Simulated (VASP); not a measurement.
# Mo (Im-3m) in VASP: single point with PBE+D3(BJ)

Aim: the single point of Mo with PBE+D3(BJ).

All numbers are computed with VASP 6.6.1; they aren't measurements. Logs are shortened: lines on timing, memory, paths and dates and some standing lists are left out, and cuts for length are marked.

**1. The cell of the first run**

It takes space group Im-3m (No. 229, cubic). The conventional cell has a = 3.130 Å, b = 3.130 Å, c = 3.130 Å, α = 90.00°, β = 90.00°, γ = 90.00°. Mo (site symmetry m-3m) has 14 Mo at 2.71 to 3.13 Å within 3.6 Å.

**2. Single point, PBE+D3(BJ)**

The input, INCAR:

```
SYSTEM = Mo
  PREC = Accurate
  ENCUT = 500
  EDIFF = 1E-6
  ISMEAR = 0
  SIGMA = 0.1
  LREAL = .FALSE.
  LASPH = .TRUE.
  NELM = 120
  ALGO = Normal
  ISIF = 2
  LWAVE = .FALSE.
  LCHARG = .FALSE.
  GGA = PE
  IVDW = 12
  NBANDS = 13
  GGA_COMPAT = .FALSE.
```

The input, KPOINTS:

```
Automatic mesh
0
G
  18 18 18
  0 0 0
```

The input, POSCAR:

```
Mo
1.0
   -1.5651315716      1.5651315716      1.5651315716
    1.5651315716     -1.5651315716      1.5651315716
    1.5651315716      1.5651315716     -1.5651315716
Mo
1
Direct
    0.0000000000      0.0000000000      0.0000000000
```

Potentials or basis: VASP PAW PBE potentials, release 64 (Mo_sv).

Launch:

```bash
$ cat potpaw_PBE.64/Mo_sv/POTCAR > POTCAR
$ mpirun -np 1 vasp_std > vasp.out
```

OUTCAR:

```text
SYSTEM = Mo
   PREC = Accurate
   ENCUT = 500
   EDIFF = 1E-6
   ISMEAR = 0
   LREAL = .FALSE.
   LASPH = .TRUE.
   NELM = 120
   ISIF = 2
   GGA = PE
   IVDW = 12
 IVDW          = 12

 ion  position               nearest neighbor table
   1  0.000  0.000  0.000-

  LATTYP: Found a body centered cubic cell.
 ALAT       =     3.1302631432

  Lattice vectors:

 A1 = (  -1.5651315716,   1.5651315716,   1.5651315716)
 A2 = (   1.5651315716,  -1.5651315716,   1.5651315716)
 A3 = (   1.5651315716,   1.5651315716,  -1.5651315716)

Analysis of symmetry for initial positions (statically):
=====================================================================
 Subroutine PRICEL returns:
 Original cell was already a primitive cell.

 Routine SETGRP: Setting up the symmetry group for a
 body centered cubic supercell.

 Subroutine GETGRP returns: Found 48 space group operations
 (whereof 48 operations were pure point group operations)
 out of a pool of 48 trial point group operations.

The static configuration has the point symmetry O_h .

Analysis of symmetry for dynamics (positions and initial velocities):
=====================================================================
 Subroutine PRICEL returns:
 Original cell was already a primitive cell.

 Routine SETGRP: Setting up the symmetry group for a
 body centered cubic supercell.

 Subroutine GETGRP returns: Found 48 space group operations
 (whereof 48 operations were pure point group operations)
 out of a pool of 48 trial point group operations.

The dynamic configuration has the point symmetry O_h .

 Subroutine INISYM returns: Found 48 space group operations
 (whereof 48 operations are pure point group operations),
 and found     1 'primitive' translations

----------------------------------------------------------------------------------------

                                     Primitive cell

  volume of cell :      15.3360

  direct lattice vectors                    reciprocal lattice vectors
    -1.565131572  1.565131572  1.565131572     0.000000000  0.319461960  0.319461960
     1.565131572 -1.565131572  1.565131572     0.319461960  0.000000000  0.319461960
     1.565131572  1.565131572 -1.565131572     0.319461960  0.319461960  0.000000000

  length of vectors
     2.710887403  2.710887403  2.710887403     0.451787437  0.451787437  0.451787437

  position of ions in fractional coordinates (direct lattice)
     0.000000000  0.000000000  0.000000000

  ion indices of the primitive-cell ions
   primitive index   ion index
                 1           1

----------------------------------------------------------------------------------------

 KPOINTS: Automatic mesh

Automatic generation of k-mesh.
 Grid dimensions read from file:
 generate k-points for:   18   18   18

 Generating k-lattice:

  Cartesian coordinates                     Fractional coordinates (reciprocal lattice)
     0.000000000  0.017747887  0.017747887     0.055555556  0.000000000  0.000000000
     0.017747887  0.000000000  0.017747887     0.000000000  0.055555556  0.000000000
     0.017747887  0.017747887  0.000000000     0.000000000  0.000000000  0.055555556

  Length of vectors
     0.025099302  0.025099302  0.025099302

  Shift w.r.t. Gamma in fractional coordinates (k-lattice)
     0.000000000  0.000000000  0.000000000

 Subroutine IBZKPT returns following result:
 ===========================================

 Found    195 irreducible k-points:

 Following reciprocal coordinates:
            Coordinates               Weight
  0.000000  0.000000  0.000000      1.000000
  0.055556  0.000000  0.000000     12.000000
  0.111111  0.000000  0.000000     12.000000
  0.166667  0.000000  0.000000     12.000000
  0.222222  0.000000  0.000000     12.000000
  0.277778  0.000000  0.000000     12.000000
[... 16 lines left out ...]
  0.333333  0.111111  0.000000     48.000000
  0.388889  0.111111  0.000000     48.000000
 [... further k-points ...]
   k-points           NKPTS =    195   k-points in BZ     NKDIM =    195   number of bands    NBANDS=     13
   number of dos      NEDOS =    301   number of ions     NIONS =      1
   total plane-waves  NPLWV =   8000
   dimension x,y,z NGX =    20 NGY =   20 NGZ =   20
   dimension x,y,z NGXF=    40 NGYF=   40 NGZF=   40
   ions per type =               1
   NGX,Y,Z   is equivalent  to a cutoff of  12.27, 12.27, 12.27 a.u.
   NGXF,Y,Z  is equivalent  to a cutoff of  24.53, 24.53, 24.53 a.u.
 SYSTEM =  Mo
   PREC   = accura    normal or accurate (medium, high low for compatibility)
   ISTART =      0    job   : 0-new  1-cont  2-samecut
   ICHARG =      2    charge: 1-file 2-atom 10-const
   ISPIN  =      1    spin polarized calculation?
   LNONCOLLINEAR =      F non collinear calculations
   LSORBIT =      F    spin-orbit coupling
   LASPH  =      T    aspherical Exc in radial PAW
   ENCUT  =  500.0 eV  36.75 Ry    6.06 a.u.   4.94  4.94  4.94*2*pi/ulx,y,z
   NELM   =    120;   NELMIN=  2; NELMDL= -5     # of ELM steps
   EDIFF  = 0.1E-05   stopping-criterion for ELM
   LREAL  =      F    real-space projection
   EDIFFG = 0.1E-04   stopping-criterion for IOM
   NSW    =      0    number of steps for IOM
   IBRION =     -1    ionic relax: 0-MD 1-quasi-New 2-CG
   NFREE  =      0    steps in history (QN), initial steepest desc. (CG)
   ISIF   =      2    stress and relaxation
   ISYM   =      2    0-nonsym 1-usesym 2-fastsym
   POTIM  = 0.5000    time-step for ionic-motion
   TEBEG  =    0.0;   TEEND  =   0.0 temperature during run
   PSTRESS=    0.0 pullay stress
   NELECT =      14.0000    total number of electrons
   NUPDOWN=      -1.0000    fix difference up-down
   EMIN   =  10.00;   EMAX   =-10.00  energy-range for DOS
   EFERMI =   0.00;   METHOD = LEGACY
   ISMEAR =     0;   SIGMA  =   0.10  broadening in eV -4-tet -1-fermi 0-gaus
   EFERMI_NEDOS =   21; number of points for ismear=-14 and -15
   IALGO  =     38    algorithm
   IMIX   =      4    mixing-type and parameters
     AMIX     =   0.40;   BMIX     =  1.00
     AMIX_MAG =   1.60;   BMIX_MAG =  1.00
  volume/ion in A,a.u.               =      15.34       103.49
  Fermi-wavevector in a.u.,A,eV,Ry     =   1.588108  3.001089 34.315071  2.522087
  Thomas-Fermi vector in A             =   2.687162
   LORBIT       =      0    0 simple, 1 ext, 2 COOP (PROOUT), +10 PAW based schemes
   GGA     = PE    functional components
   LHFCALC =     F    Hartree Fock is set to
   AEXX    =    0.0000 exact exchange contribution
   IVDW    =    12    specifies the selected vdW correction
   LEPSILON=     F    determine dielectric tensor
   LRPA    =     F    only Hartree local field effects (RPA)
 non-spin polarized calculation
 Gauss-broadening in eV      SIGMA  =   0.10
  energy-cutoff  :      500.00
  volume of cell :       15.34
 maximum number of plane-waves:       402
   NGX =  9   NGY =  9   NGZ =  9

 number of electron      13.9999998 magnetization

 Free energy of the ion-electron system (eV)
  ---------------------------------------------------
  ext. energy  EPLUGINS =         0.00000000
  ---------------------------------------------------
  free energy    TOTEN  =       -10.92241093 eV

  energy without entropy =      -10.92010216  energy(sigma->0) =      -10.92125654

 E-fermi :  12.9285     XC(G=0): -13.4987

 val. band max:       12.9227770450   @ k =  -0.3889   0.4444   0.2778
 cond. band min:      12.9431000944   @ k =   0.3889   0.1111   0.0000
 fundamental gap:      0.0203230494
 Fermi energy:        12.9284628270

 k-point     1 :       0.0000    0.0000    0.0000
  band No.  band energies     occupation
      1     -48.3809      2.00000
      2     -21.6016      2.00000
      3     -21.6016      2.00000
      4     -21.6016      2.00000
      5       5.6058      2.00000
      6      11.5020      2.00000
      7      11.5020      2.00000
      8      11.5020      2.00000
      9      14.5995      0.00000
     10      14.5995      0.00000
     11      27.7638      0.00000
     12      27.7638      0.00000
     13      27.7638      0.00000

 k-point     2 :       0.0556    0.0000    0.0000
  band No.  band energies     occupation
      1     -48.3724      2.00000
      2     -21.6498      2.00000
      3     -21.6164      2.00000
      4     -21.6020      2.00000
      5       5.7461      2.00000
      6      11.4220      2.00000
      7      11.4892      2.00000
      8      11.6337      2.00000
      9      14.4789      0.00000
     10      14.6012      0.00000
     11      27.8716      0.00000
     12      28.0002      0.00000
     13      28.0501      0.00000

 k-point     3 :       0.1111    0.0000    0.0000
  band No.  band energies     occupation
      1     -48.3481      2.00000
      2     -21.7872      2.00000
      3     -21.6588      2.00000
      4     -21.6031      2.00000
      5       6.1457      2.00000
      6      11.1998      2.00000
      7      11.4329      2.00000
      8      12.0232      2.00000
      9      14.2141      0.00000
     10      14.6118      0.00000
     11      28.1315      0.00000
     12      28.6893      0.00000
     13      28.7655      0.00000

 k-point     4 :       0.1667    0.0000    0.0000
  band No.  band energies     occupation
      1     -48.3107      2.00000
      2     -21.9941      2.00000
      3     -21.7232      2.00000
      4     -21.6048      2.00000
      5       6.7319      2.00000
      6      10.8805      2.00000
      7      11.3165      2.00000
      8      12.6541      1.99990
      9      14.0090      0.00000
     10      14.6447      0.00000
     11      28.3247      0.00000
     12      29.4901      0.00000
     13      29.7782      0.00000

 k-point     5 :       0.2222    0.0000    0.0000
  band No.  band energies     occupation
      1     -48.2644      2.00000
      2     -22.2420      2.00000
      3     -21.8012      2.00000
      4     -21.6069      2.00000
      5       7.3484      2.00000
      6      10.5182      2.00000
      7      11.2462      2.00000
      8      13.4966      0.00000
      9      13.9949      0.00000
     10      14.7137      0.00000
     11      28.1082      0.00000
     12      29.6017      0.00000
     13      31.1980      0.00000
[... 257 lines left out ...]
 k-point    22 :       0.2778    0.1111    0.0000
  band No.  band energies     occupation
      1     -48.1551      2.00000
      2     -22.7330      2.00000
      3     -21.9913      2.00000
      4     -21.6735      2.00000
      5       8.1787      2.00000
      6       9.9152      2.00000
      7      11.5289      2.00000
      8      14.1010      0.00000
      9      15.2439      0.00000
     10      16.3964      0.00000
     11      26.7110      0.00000
     12      27.7317      0.00000
     13      32.3837      0.00000

 k-point    23 :       0.3333    0.1111    0.0000
  band No.  band energies     occupation
      1     -48.1188      2.00000
      2     -22.8931      2.00000
      3     -22.0667      2.00000
      4     -21.6771      2.00000
      5       8.0347      2.00000
      6       9.7036      2.00000
      7      12.3010      2.00000
      8      14.3820      0.00000
      9      15.4208      0.00000
     10      17.5417      0.00000
     11      25.7624      0.00000
     12      26.5376      0.00000
     13      31.1049      0.00000

 k-point    24 :       0.3889    0.1111    0.0000
  band No.  band energies     occupation
      1     -48.0949      2.00000
      2     -22.9962      2.00000
      3     -22.1159      2.00000
      4     -21.6792      2.00000
      5       7.8884      2.00000
      6       9.5737      2.00000
      7      12.9431      0.83601
      8      14.5078      0.00000
      9      15.6830      0.00000
     10      18.4396      0.00000
     11      24.8784      0.00000
     12      25.7873      0.00000
     13      30.1692      0.00000

 [... further k-points ...]

------------------------ aborting loop because EDIFF is reached ----------------------------------------

 Edisp (eV)   -0.72824

 E8    (eV) :    -0.3433

  FORCE on cell =-STRESS in cart. coord.  units (eV):
  Direction    XX          YY          ZZ          XY          YZ          ZX
  --------------------------------------------------------------------------------------
  -------------------------------------------------------------------------------------
  Total       0.05722     0.05722     0.05722    -0.00000     0.00000     0.00000
  in kB       5.97832     5.97832     5.97832    -0.00000     0.00000     0.00000
  external pressure =        5.98 kB  Pullay stress =        0.00 kB

 VOLUME and BASIS-vectors are now :
 -----------------------------------------------------------------------------
  energy-cutoff  :      500.00
  volume of cell :       15.34
      direct lattice vectors                 reciprocal lattice vectors
    -1.565131572  1.565131572  1.565131572     0.000000000  0.319461960  0.319461960
     1.565131572 -1.565131572  1.565131572     0.319461960  0.000000000  0.319461960
     1.565131572  1.565131572 -1.565131572     0.319461960  0.319461960  0.000000000

 POSITION                                       TOTAL-FORCE (eV/Angst)
 -----------------------------------------------------------------------------------
      0.00000      0.00000      0.00000        -0.000000     -0.000000     -0.000000
 -----------------------------------------------------------------------------------
    total drift:                                0.000000     -0.000000      0.000000

  FREE ENERGIE OF THE ION-ELECTRON SYSTEM (eV)
  ---------------------------------------------------
  free  energy   TOTEN  =       -11.6506473989 eV

  energy  without entropy=      -11.6483386253  energy(sigma->0) =      -11.64949301
```

Run time: 16 s. Hardware: 1 thread of Intel Xeon 8481C, shared host; peak memory 0.16 GiB.

Results:

```yaml
Free_energy: -11.6506 eV
Pressure: 0.6 GPa
Band_gap_on_the_k_mesh: zero (bands 7 and 8 overlap by 5.49 eV)
Dispersion_energy_per_atom: -0.728 eV
```

Levels at points of the mesh, in eV from the Fermi level:
| k point | band 3 | band 4 | band 5 | band 6 | band 7 | band 8 | band 9 | band 10 | band 11 | band 12 |
| --- | --- | --- | --- | --- | --- | --- | --- | --- | --- | --- |
| (0.00, 0.00, 0.00) | -34.53 | -34.53 | -7.32 | -1.43 | -1.43 | -1.43 | 1.67 | 1.67 | 14.84 | 14.84 |
| (0.50, 0.00, 0.00) | -35.00 | -34.54 | -5.47 | -3.52 | 1.68 | 1.71 | 2.36 | 4.85 | 11.92 | 11.97 |
| (0.50, 0.50, 0.50) | -35.55 | -35.55 | -5.61 | -5.61 | 4.07 | 4.07 | 4.07 | 9.19 | 9.19 | 9.19 |

The gap in the log of VASP goes by the Fermi energy; the results here count the filled bands.